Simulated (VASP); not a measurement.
# Y (P6_3/mmc) in VASP: further runs, part 3 of 3

VASP 6.6.1. Earlier steps stand in the parts before.

### 5 Single point, PBE, collinear spin (36.35 Å³/atom)

This run uses another cell than the first one, of 36.35 Å³/atom.

INCAR reads:

```
  PREC = Accurate
  ENCUT = 520
  EDIFF = 1E-6
  ISMEAR = -1
  SIGMA = 0.05
  LREAL = False
  LASPH = True
  NELM = 150
  ALGO = Normal
  ISIF = 2
  LWAVE = False
  LCHARG = False
  ISPIN = 2
  MAGMOM = 1 1 1 1
  LORBIT = 11
  LMAXMIX = 4
  GGA = PE
  NBANDS = 34
```

KPOINTS reads:

```
regular mesh
0
Gamma
  11 11 3
```

POSCAR reads:

```
Y
1.0
    3.7405510275      0.0000000000      0.0000000000
   -1.8702755137      3.2394122139      0.0000000000
    0.0000000000      0.0000000000     11.9979158884
Y
4
Direct
    0.0000000000      0.0000000000      0.0000000000
    0.0000000000      0.0000000000      0.5000000000
    0.3333333333      0.6666666667      0.2500000000
    0.6666666667      0.3333333333      0.7500000000
```

Potentials or basis: VASP PAW PBE potentials, release 64 (Y_sv).

On the command line:

```sh
> cat potpaw_PBE.64/Y_sv/POTCAR > POTCAR
> mpirun -np 1 vasp_std > vasp.out
```

OUTCAR:

```text
PREC = Accurate
   ENCUT = 520
   EDIFF = 1E-6
   ISMEAR = -1
   LREAL = False
   LASPH = True
   NELM = 150
   ISIF = 2
   ISPIN = 2
   LORBIT = 11
   GGA = PE

 ion  position               nearest neighbor table
   1  0.000  0.000  0.000-   3 3.70   4 3.70   3 3.70   4 3.70   4 3.70   3 3.70
   2  0.000  0.000  0.500-   3 3.70   4 3.70   3 3.70   4 3.70   4 3.70   3 3.70
   3  0.333  0.667  0.250-   1 3.70   2 3.70   1 3.70   2 3.70   1 3.70   2 3.70
   4  0.667  0.333  0.750-   1 3.70   2 3.70   1 3.70   2 3.70   1 3.70   2 3.70

  LATTYP: Found a hexagonal cell.
 ALAT       =     3.7405510275
 C/A-ratio  =     3.2075263244

  Lattice vectors:

 A1 = (   3.7405510275,   0.0000000000,   0.0000000000)
 A2 = (  -1.8702755137,   3.2394122139,   0.0000000000)
 A3 = (   0.0000000000,   0.0000000000,  11.9979158884)

Analysis of symmetry for initial positions (statically):
=====================================================================
 Subroutine PRICEL returns:
 Original cell was already a primitive cell.

 Routine SETGRP: Setting up the symmetry group for a
 hexagonal supercell.

 Subroutine GETGRP returns: Found 24 space group operations
 (whereof 12 operations were pure point group operations)
 out of a pool of 24 trial point group operations.

The static configuration has the point symmetry D_3d.
 The point group associated with its full space group is D_6h.

Analysis of symmetry for dynamics (positions and initial velocities):
=====================================================================
 Subroutine PRICEL returns:
 Original cell was already a primitive cell.

 Routine SETGRP: Setting up the symmetry group for a
 hexagonal supercell.

 Subroutine GETGRP returns: Found 24 space group operations
 (whereof 12 operations were pure point group operations)
 out of a pool of 24 trial point group operations.

The dynamic configuration has the point symmetry D_3d.
 The point group associated with its full space group is D_6h.

Analysis of structural, dynamic, and magnetic symmetry:
=====================================================================
 Subroutine PRICEL returns:
 Original cell was already a primitive cell.

 Routine SETGRP: Setting up the symmetry group for a
 hexagonal supercell.

 Subroutine GETGRP returns: Found 24 space group operations
 (whereof 12 operations were pure point group operations)
 out of a pool of 24 trial point group operations.

The overall configuration has the point symmetry D_3d.
 The point group associated with its full space group is D_6h.

 Subroutine INISYM returns: Found 24 space group operations
 (whereof 12 operations are pure point group operations),
 and found     1 'primitive' translations

----------------------------------------------------------------------------------------

                                     Primitive cell

  volume of cell :     145.3810

  direct lattice vectors                    reciprocal lattice vectors
     3.740551028  0.000000000  0.000000000     0.267340291  0.154348989  0.000000000
    -1.870275514  3.239412214  0.000000000     0.000000000  0.308697978  0.000000000
     0.000000000  0.000000000 11.997915888     0.000000000  0.000000000  0.083347809
[... 88 lines left out ...]
   EDIFF  = 0.1E-05   stopping-criterion for ELM
   LREAL  =      F    real-space projection
   EDIFFG = 0.1E-04   stopping-criterion for IOM
   NSW    =      0    number of steps for IOM
   IBRION =     -1    ionic relax: 0-MD 1-quasi-New 2-CG
   NFREE  =      0    steps in history (QN), initial steepest desc. (CG)
   ISIF   =      2    stress and relaxation
   ISYM   =      2    0-nonsym 1-usesym 2-fastsym
   POTIM  = 0.5000    time-step for ionic-motion
   TEBEG  =    0.0;   TEEND  =   0.0 temperature during run
   PSTRESS=    0.0 pullay stress
   NELECT =      44.0000    total number of electrons
   NUPDOWN=      -1.0000    fix difference up-down
   EMIN   =  10.00;   EMAX   =-10.00  energy-range for DOS
   EFERMI =   0.00;   METHOD = LEGACY
   ISMEAR =    -1;   SIGMA  =   0.05  broadening in eV -4-tet -1-fermi 0-gaus
   EFERMI_NEDOS =   21; number of points for ismear=-14 and -15
   IALGO  =     38    algorithm
   IMIX   =      4    mixing-type and parameters
     AMIX     =   0.40;   BMIX     =  1.00
     AMIX_MAG =   1.60;   BMIX_MAG =  1.00
  volume/ion in A,a.u.               =      36.35       245.27
  Fermi-wavevector in a.u.,A,eV,Ry     =   1.099149  2.077090 16.437583  1.208128
  Thomas-Fermi vector in A             =   2.235539
   LORBIT       =     11    0 simple, 1 ext, 2 COOP (PROOUT), +10 PAW based schemes
   GGA     = PE    functional components
   LHFCALC =     F    Hartree Fock is set to
   AEXX    =    0.0000 exact exchange contribution
   IVDW    =     0    specifies the selected vdW correction
   LEPSILON=     F    determine dielectric tensor
   LRPA    =     F    only Hartree local field effects (RPA)
 spin polarized calculation
  energy-cutoff  :      520.00
  volume of cell :      145.38
 maximum number of plane-waves:      3932
 NGX is ok and might be reduce to    28

 number of electron      44.0000004 magnetization       0.0125953

 number of electron      44.0000004 magnetization      -0.0019115

 Free energy of the ion-electron system (eV)
  ---------------------------------------------------
  ext. energy  EPLUGINS =         0.00000000
  ---------------------------------------------------
  free energy    TOTEN  =       -25.52599824 eV

  energy without entropy =      -25.45845237  energy(sigma->0) =      -25.49222530

 E-fermi :   2.5537     XC(G=0):  -9.0450

 val. band max:        2.5508386304   @ k =   0.3636   0.0909   0.3333
 cond. band min:       2.5560253086   @ k =   0.3636   0.1818   0.0000
 fundamental gap:      0.0051866782
 Fermi energy:         2.5536772238

 spin component 1

 k-point     1 :       0.0000    0.0000    0.0000
  band No.  band energies     occupation
      1     -40.4125      1.00000
      2     -40.3971      1.00000
      3     -40.3831      1.00000
      4     -40.3676      1.00000
      5     -20.5658      1.00000
      6     -20.3822      1.00000
[... 877 lines left out ...]
     33       5.4253      0.00000
     34       5.5584      0.00000

 [... further k-points ...]

 spin component 2

 k-point     1 :       0.0000    0.0000    0.0000
  band No.  band energies     occupation
      1     -40.4126      1.00000
      2     -40.3972      1.00000
      3     -40.3832      1.00000
      4     -40.3677      1.00000
      5     -20.5659      1.00000
      6     -20.3823      1.00000
[... 877 lines left out ...]
     33       5.4251      0.00000
     34       5.5582      0.00000

 [... further k-points ...]

------------------------ aborting loop because EDIFF is reached ----------------------------------------

  FORCE on cell =-STRESS in cart. coord.  units (eV):
  Direction    XX          YY          ZZ          XY          YZ          ZX
  --------------------------------------------------------------------------------------
  -------------------------------------------------------------------------------------
  Total       -3.3828137     -3.3828137     -3.4565319     -0.0000000      0.0000000     -0.0000000
  in kB      -37.2804419    -37.2804419    -38.0928560     -0.0000000      0.0000000     -0.0000000
  external PRESSURE =     -37.5512466 kB  Pullay stress =       0.0000000 kB

 VOLUME and BASIS-vectors are now :
 -----------------------------------------------------------------------------
  energy-cutoff  :      520.00
  volume of cell :      145.38
      direct lattice vectors                 reciprocal lattice vectors
     3.740551028  0.000000000  0.000000000     0.267340291  0.154348989  0.000000000
    -1.870275514  3.239412214  0.000000000     0.000000000  0.308697978  0.000000000
     0.000000000  0.000000000 11.997915888     0.000000000  0.000000000  0.083347809

 POSITION                                       TOTAL-FORCE (eV/Angst)
 -----------------------------------------------------------------------------------
      0.00000      0.00000      0.00000        -0.000000      0.000000      0.000000
      0.00000      0.00000      5.99896        -0.000000      0.000000      0.000000
     -0.00000      2.15961      2.99948         0.000000      0.000000     -0.000000
      1.87028      1.07980      8.99844        -0.000000     -0.000000     -0.000000
 -----------------------------------------------------------------------------------
    total drift:                                0.000000     -0.000000      0.000000

  FREE ENERGIE OF THE ION-ELECTRON SYSTEM (eV)
  ---------------------------------------------------
  free  energy   TOTEN  =       -25.5259982371 eV

  energy  without entropy=      -25.4584523701  energy(sigma->0) =      -25.49222530

 total charge

# of ion       s       p       d       f       tot
--------------------------------------------------
    1        2.263   6.186   0.850   0.004   9.304
    2        2.263   6.186   0.850   0.004   9.304
    3        2.266   6.188   0.845   0.005   9.303
    4        2.266   6.188   0.845   0.005   9.303
--------------------------------------------------
tot          9.058  24.748   3.390   0.018  37.214

 magnetization (x)

# of ion       s       p       d       f       tot
--------------------------------------------------
    1       -0.000  -0.000  -0.000  -0.000  -0.000
    2       -0.000  -0.000  -0.000  -0.000  -0.000
    3        0.000  -0.000  -0.000  -0.000  -0.000
    4        0.000  -0.000  -0.000  -0.000  -0.000
--------------------------------------------------
tot         -0.000  -0.000  -0.001  -0.000  -0.001
```

stdout:

```text
POSCAR found type information on POSCAR Y
 POSCAR found :  1 types and       4 ions
 scaLAPACK will be used
 LDA part: xc-table for (Slater+PW92), standard interpolation
 POSCAR, INCAR and KPOINTS ok, starting setup
 FFT: planning ... GRIDC
 FFT: planning ... GRID_SOFT
 FFT: planning ... GRID
 WAVECAR not read
 entering main loop
```

Run time: 4.2 min. Hardware: 1 thread of AMD EPYC 9R45 (Zen 5), shared host; peak memory 0.41 GiB.

Results:

```yaml
Free_energy: -25.5260 eV
Pressure: -3.8 GPa
Band_gap_on_the_k_mesh: zero (filled and empty bands overlap)
Net_moment: 0.00 μB per cell
Valence_electrons_inside_the_program's_atomic_spheres: Y 9.30
```

Stress tensor (GPa, compression positive):
```
-3.73  0.00  0.00
 0.00 -3.73  0.00
 0.00  0.00 -3.81
```

Levels at points of the mesh, in eV from the Fermi level:
Spin up:
```
           k point  band 20  band 21  band 22  band 23  band 24  band 25
(0.00, 0.00, 0.00)    -1.78     0.47     0.76     0.81     1.52     1.52
```
Spin down:
| k point | band 19 | band 20 | band 21 | band 22 | band 23 | band 24 | band 25 | band 26 |
| --- | --- | --- | --- | --- | --- | --- | --- | --- |
| (0.00, 0.00, 0.00) | -3.26 | -1.78 | 0.47 | 0.76 | 0.81 | 1.52 | 1.52 | 1.57 |

Caveat: the cell stands under tension.

### 6 The runs side by side

```csv
cell,k mesh,gap on the mesh (eV),pressure (GPa),moment (μB)
"a = 3.602, b = 3.602, c = 11.553 Å, angles 90.0, 90.0, 120.0°, 4 atoms",10 × 10 × 3,none,-0.1,0.00
"a = 3.452, b = 3.452, c = 11.071 Å, angles 90.0, 90.0, 120.0°, 4 atoms",11 × 11 × 3,none,6.0,0.00
"a = 3.695, b = 3.695, c = 11.853 Å, angles 90.0, 90.0, 120.0°, 4 atoms",11 × 11 × 3,none,-2.7,0.00
"a = 3.741, b = 3.741, c = 11.998 Å, angles 90.0, 90.0, 120.0°, 4 atoms",11 × 11 × 3,none,-3.8,0.00
```

Alike in all rows: task single point; level PBE; potentials or basis VASP PAW PBE potentials, release 64 (Y_sv); spin collinear; cutoff (eV) 520; smearing fermi-dirac 0.05 eV.

Caveats: the cell stands under pressure (at least some runs); the cell stands under tension (at least some runs).

Total energies depend on the potentials used, so only differences within one code and one set of settings carry meaning.

The gap in the log of VASP goes by the Fermi energy; the results here count the filled bands.